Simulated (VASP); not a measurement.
# ZnO (P6_3mc) in VASP: further runs

The runs below take ZnO through single point, relaxation of the atoms, with LDA.

Program: VASP 6.6.1. These are calculated values, not measurements. Logs are shortened: lines on timing, memory, paths and dates and some standing lists are left out, and cuts for length are marked.

## Step 1: The cell of the first run

It takes space group P6_3mc (No. 186, hexagonal). Conventional cell: a = 3.270 Å, b = 3.270 Å, c = 5.207 Å, α = 90.00°, β = 90.00°, γ = 120.00°. Within 2.6 Å of Zn (site symmetry 3m) lie 4 O at 1.99 Å. O (site symmetry 3m) has 4 Zn at 1.99 Å within 2.6 Å.

## Step 2: Single point, LDA

The input, INCAR:

```
ALGO     = Normal         # electronic algorithm
EDIFF    = 1E-6           # SCF threshold, eV
ENCUT    = 600            # plane-wave cutoff, eV
GGA      = CA             # functional
GGA_COMPAT= False        
ISIF     = 2              # what is computed and relaxed
ISMEAR   = 0              # smearing method
LASPH    = True           # aspherical terms in the spheres
LCHARG   = False          # write CHGCAR
LREAL    = False          # projectors in reciprocal space
LWAVE    = False          # write WAVECAR
NBANDS   = 26             # bands
NELM     = 120            # most SCF steps
PREC     = Accurate       # precision mode
SIGMA    = 0.03           # smearing width, eV
```

The input, KPOINTS:

```
k-points
0
Gamma
  8 8 5
```

The input, POSCAR:

```
ZnO
1.0
    3.2695000013      0.0000000000      0.0000000000
   -1.6347500007      2.8314700588      0.0000000000
    0.0000000000      0.0000000000      5.2070000000
Zn O
2 2
Direct
    0.3333333333      0.6666666667      0.0000000000
    0.6666666667      0.3333333333      0.5000000000
    0.3333333333      0.6666666667      0.3820000000
    0.6666666667      0.3333333333      0.8820000000
```

Potentials or basis: VASP PAW LDA potentials, release 64 (Zn, O).

The run is started by

```console
cat potpaw_LDA.64/Zn/POTCAR potpaw_LDA.64/O/POTCAR > POTCAR
mpirun -np 1 vasp_std > vasp.out
```

OUTCAR:

```text
EDIFF = 1E-6
   ENCUT = 600
   GGA = CA
   ISIF = 2
   ISMEAR = 0
   LASPH = True
   LREAL = False
   NELM = 120
   PREC = Accurate

 ion  position               nearest neighbor table
   1  0.333  0.667  0.000-   4 1.99   4 1.99   4 1.99   3 1.99
   2  0.667  0.333  0.500-   3 1.99   3 1.99   3 1.99   4 1.99
   3  0.333  0.667  0.382-   2 1.99   2 1.99   2 1.99   1 1.99
   4  0.667  0.333  0.882-   1 1.99   1 1.99   1 1.99   2 1.99

  LATTYP: Found a hexagonal cell.
 ALAT       =     3.2695000013
 C/A-ratio  =     1.5925982560

  Lattice vectors:

 A1 = (   3.2695000013,   0.0000000000,   0.0000000000)
 A2 = (  -1.6347500007,   2.8314700588,   0.0000000000)
 A3 = (   0.0000000000,   0.0000000000,   5.2070000000)

Analysis of symmetry for initial positions (statically):
=====================================================================
 Subroutine PRICEL returns:
 Original cell was already a primitive cell.

 Routine SETGRP: Setting up the symmetry group for a
 hexagonal supercell.

 Subroutine GETGRP returns: Found 12 space group operations
 (whereof  6 operations were pure point group operations)
 out of a pool of 24 trial point group operations.

The static configuration has the point symmetry C_3v.
 The point group associated with its full space group is C_6v.

Analysis of symmetry for dynamics (positions and initial velocities):
=====================================================================
 Subroutine PRICEL returns:
 Original cell was already a primitive cell.

 Routine SETGRP: Setting up the symmetry group for a
 hexagonal supercell.

 Subroutine GETGRP returns: Found 12 space group operations
 (whereof  6 operations were pure point group operations)
 out of a pool of 24 trial point group operations.

The dynamic configuration has the point symmetry C_3v.
 The point group associated with its full space group is C_6v.

 Subroutine INISYM returns: Found 12 space group operations
 (whereof  6 operations are pure point group operations),
 and found     1 'primitive' translations

----------------------------------------------------------------------------------------

                                     Primitive cell

  volume of cell :      48.2038

  direct lattice vectors                    reciprocal lattice vectors
     3.269500001  0.000000000  0.000000000     0.305857165  0.176586716  0.000000000
    -1.634750001  2.831470059  0.000000000     0.000000000  0.353173433  0.000000000
     0.000000000  0.000000000  5.207000000     0.000000000  0.000000000  0.192049165

  length of vectors
     3.269500001  3.269500001  5.207000000     0.353173433  0.353173433  0.192049165

  position of ions in fractional coordinates (direct lattice)
     0.333333333  0.666666667  0.000000000
     0.666666667  0.333333333  0.500000000
     0.333333333  0.666666667  0.382000000
     0.666666667  0.333333333  0.882000000

  ion indices of the primitive-cell ions
   primitive index   ion index
                 1           1
                 2           2
                 3           3
                 4           4

----------------------------------------------------------------------------------------

 KPOINTS: k-points

Automatic generation of k-mesh.
 Grid dimensions read from file:
 generate k-points for:    8    8    5

 Generating k-lattice:

  Cartesian coordinates                     Fractional coordinates (reciprocal lattice)
     0.038232146  0.022073340  0.000000000     0.125000000  0.000000000  0.000000000
     0.000000000  0.044146679  0.000000000     0.000000000  0.125000000  0.000000000
     0.000000000  0.000000000  0.038409833     0.000000000  0.000000000  0.200000000

  Length of vectors
     0.044146679  0.044146679  0.038409833

  Shift w.r.t. Gamma in fractional coordinates (k-lattice)
     0.000000000  0.000000000  0.000000000

 Subroutine IBZKPT returns following result:
 ===========================================

 Found     30 irreducible k-points:

 Following reciprocal coordinates:
            Coordinates               Weight
  0.000000  0.000000  0.000000      1.000000
  0.125000  0.000000  0.000000      6.000000
  0.250000  0.000000  0.000000      6.000000
  0.375000 -0.000000  0.000000      6.000000
  0.500000  0.000000  0.000000      3.000000
  0.125000  0.125000  0.000000      6.000000
[... 16 lines left out ...]
  0.250000  0.000000  0.400000     12.000000
  0.375000 -0.000000  0.400000     12.000000
 [... further k-points ...]
   k-points           NKPTS =     30   k-points in BZ     NKDIM =     30   number of bands    NBANDS=     26
   number of dos      NEDOS =    301   number of ions     NIONS =      4
   total plane-waves  NPLWV =  32928
   dimension x,y,z NGX =    28 NGY =   28 NGZ =   42
   dimension x,y,z NGXF=    56 NGYF=   56 NGZF=   84
   ions per type =               2   2
   NGX,Y,Z   is equivalent  to a cutoff of  14.24, 14.24, 13.41 a.u.
   NGXF,Y,Z  is equivalent  to a cutoff of  28.47, 28.47, 26.82 a.u.
 SYSTEM =  unknown system
   PREC   = accura    normal or accurate (medium, high low for compatibility)
   ISTART =      0    job   : 0-new  1-cont  2-samecut
   ICHARG =      2    charge: 1-file 2-atom 10-const
   ISPIN  =      1    spin polarized calculation?
   LNONCOLLINEAR =      F non collinear calculations
   LSORBIT =      F    spin-orbit coupling
   LASPH  =      T    aspherical Exc in radial PAW
   ENCUT  =  600.0 eV  44.10 Ry    6.64 a.u.   6.53  6.53 10.40*2*pi/ulx,y,z
   NELM   =    120;   NELMIN=  2; NELMDL= -5     # of ELM steps
   EDIFF  = 0.1E-05   stopping-criterion for ELM
   LREAL  =      F    real-space projection
   EDIFFG = 0.1E-04   stopping-criterion for IOM
   NSW    =      0    number of steps for IOM
   IBRION =     -1    ionic relax: 0-MD 1-quasi-New 2-CG
   NFREE  =      0    steps in history (QN), initial steepest desc. (CG)
   ISIF   =      2    stress and relaxation
   ISYM   =      2    0-nonsym 1-usesym 2-fastsym
   POTIM  = 0.5000    time-step for ionic-motion
   TEBEG  =    0.0;   TEEND  =   0.0 temperature during run
   PSTRESS=    0.0 pullay stress
   NELECT =      36.0000    total number of electrons
   NUPDOWN=      -1.0000    fix difference up-down
   EMIN   =  10.00;   EMAX   =-10.00  energy-range for DOS
   EFERMI =   0.00;   METHOD = LEGACY
   ISMEAR =     0;   SIGMA  =   0.03  broadening in eV -4-tet -1-fermi 0-gaus
   EFERMI_NEDOS =   21; number of points for ismear=-14 and -15
   IALGO  =     38    algorithm
   IMIX   =      4    mixing-type and parameters
     AMIX     =   0.40;   BMIX     =  1.00
     AMIX_MAG =   1.60;   BMIX_MAG =  1.00
  volume/ion in A,a.u.               =      12.05        81.32
  Fermi-wavevector in a.u.,A,eV,Ry     =   1.485304  2.806818 30.016196  2.206128
  Thomas-Fermi vector in A             =   2.598733
   LORBIT       =      0    0 simple, 1 ext, 2 COOP (PROOUT), +10 PAW based schemes
   GGA     = CA    functional components
   LHFCALC =     F    Hartree Fock is set to
   AEXX    =    0.0000 exact exchange contribution
   IVDW    =     0    specifies the selected vdW correction
   LEPSILON=     F    determine dielectric tensor
   LRPA    =     F    only Hartree local field effects (RPA)
 non-spin polarized calculation
 Gauss-broadening in eV      SIGMA  =   0.03
  energy-cutoff  :      600.00
  volume of cell :       48.20
 maximum number of plane-waves:      1641
 NGX is ok and might be reduce to    28

 number of electron      36.0000009 magnetization

 Free energy of the ion-electron system (eV)
  ---------------------------------------------------
  ext. energy  EPLUGINS =         0.00000000
  ---------------------------------------------------
  free energy    TOTEN  =       -21.09914086 eV

  energy without entropy =      -21.09914086  energy(sigma->0) =      -21.09914086

 E-fermi :   0.8898     XC(G=0): -11.3962

 val. band max:        0.7555820438   @ k =   0.0000   0.0000   0.0000
 cond. band min:       1.4847021022   @ k =   0.0000   0.0000   0.0000
 fundamental gap:      0.7291200583
 Fermi energy:         0.8897866612

 k-point     1 :       0.0000    0.0000    0.0000
  band No.  band energies     occupation
      1     -16.9376      2.00000
      2     -16.1739      2.00000
      3      -4.9560      2.00000
      4      -4.9560      2.00000
      5      -4.8778      2.00000
      6      -4.8075      2.00000
[... 18 lines left out ...]
     25      14.5463      0.00000
     26      14.6760      0.00000

 k-point     2 :       0.1250    0.0000    0.0000
  band No.  band energies     occupation
      1     -16.8510      2.00000
      2     -16.1371      2.00000
      3      -5.0450      2.00000
      4      -4.9071      2.00000
      5      -4.8355      2.00000
      6      -4.7837      2.00000
[... 18 lines left out ...]
     25      14.7243      0.00000
     26      14.7880      0.00000

 k-point     3 :       0.2500    0.0000    0.0000
  band No.  band energies     occupation
      1     -16.6269      2.00000
      2     -16.0555      2.00000
      3      -5.1978      2.00000
      4      -4.8591      2.00000
      5      -4.8002      2.00000
      6      -4.6645      2.00000
[... 18 lines left out ...]
     25      13.7957      0.00000
     26      14.6605      0.00000

 k-point     4 :       0.3750   -0.0000    0.0000
  band No.  band energies     occupation
      1     -16.3671      2.00000
      2     -15.9981      2.00000
      3      -5.2335      2.00000
      4      -4.9114      2.00000
      5      -4.7197      2.00000
      6      -4.4654      2.00000
[... 18 lines left out ...]
     25      13.8723      0.00000
     26      14.5546      0.00000
[... 496 lines left out ...]
      1     -16.6115      2.00000
      2     -16.3908      2.00000
      3      -5.1795      2.00000
      4      -5.1636      2.00000
      5      -4.8608      2.00000
      6      -4.8532      2.00000
[... 18 lines left out ...]
     25      13.5697      0.00000
     26      13.9132      0.00000

 k-point    23 :       0.2500    0.0000    0.4000
  band No.  band energies     occupation
      1     -16.4300      2.00000
      2     -16.2531      2.00000
      3      -5.3027      2.00000
      4      -5.2381      2.00000
      5      -4.7252      2.00000
      6      -4.7161      2.00000
[... 18 lines left out ...]
     25      13.8763      0.00000
     26      14.1186      0.00000

 k-point    24 :       0.3750   -0.0000    0.4000
  band No.  band energies     occupation
      1     -16.2332      2.00000
      2     -16.1187      2.00000
      3      -5.3560      2.00000
      4      -5.2847      2.00000
      5      -4.5971      2.00000
      6      -4.5356      2.00000
[... 18 lines left out ...]
     25      14.0330      0.00000
     26      14.2479      0.00000

 [... further k-points ...]
[... 5 lines left out ...]
  --------------------------------------------------------------------------------------
  -------------------------------------------------------------------------------------
  Total       -2.5702572     -2.5702572     -2.0191361      0.0000000      0.0000000      0.0000000
  in kB      -85.4291868    -85.4291868    -67.1112440      0.0000000      0.0000000      0.0000000
  external PRESSURE =     -79.3232058 kB  Pullay stress =       0.0000000 kB

 VOLUME and BASIS-vectors are now :
 -----------------------------------------------------------------------------
  energy-cutoff  :      600.00
  volume of cell :       48.20
      direct lattice vectors                 reciprocal lattice vectors
     3.269500001  0.000000000  0.000000000     0.305857165  0.176586716  0.000000000
    -1.634750001  2.831470059  0.000000000     0.000000000  0.353173433  0.000000000
     0.000000000  0.000000000  5.207000000     0.000000000  0.000000000  0.192049165

 POSITION                                       TOTAL-FORCE (eV/Angst)
 -----------------------------------------------------------------------------------
     -0.00000      1.88765      0.00000        -0.000000     -0.000000     -0.001769
      1.63475      0.94382      2.60350        -0.000000      0.000000     -0.001769
     -0.00000      1.88765      1.98907         0.000000     -0.000000      0.001769
      1.63475      0.94382      4.59257        -0.000000      0.000000      0.001769
 -----------------------------------------------------------------------------------
    total drift:                               -0.000000      0.000000      0.000045

  FREE ENERGIE OF THE ION-ELECTRON SYSTEM (eV)
  ---------------------------------------------------
  free  energy   TOTEN  =       -21.0991408598 eV

  energy  without entropy=      -21.0991408598  energy(sigma->0) =      -21.09914086
```

Wall time 72 s (1 thread of Intel Xeon 8481C, shared host); peak memory 0.17 GiB.

Results:

* Free energy: -21.0991 eV
* Pressure: -7.9 GPa
* Band gap on the k mesh: 0.73 eV

Levels at points of the mesh, in eV from the valence-band top:
| k point | band 14 | band 15 | band 16 | band 17 | band 18 | band 19 | band 20 | band 21 | band 22 | band 23 |
| --- | --- | --- | --- | --- | --- | --- | --- | --- | --- | --- |
| (0.00, 0.00, 0.00) | -0.80 | -0.80 | -0.07 | 0.00 | 0.00 | 0.73 | 5.01 | 8.13 | 12.52 | 12.52 |
| (0.50, 0.00, 0.00) | -3.57 | -2.82 | -2.27 | -1.26 | -0.84 | 5.62 | 6.68 | 7.50 | 8.22 | 10.43 |

Caveat: the cell stands under tension; semilocal functionals underestimate gaps, and a narrow one can read as zero.

[end of part 1 of 2]
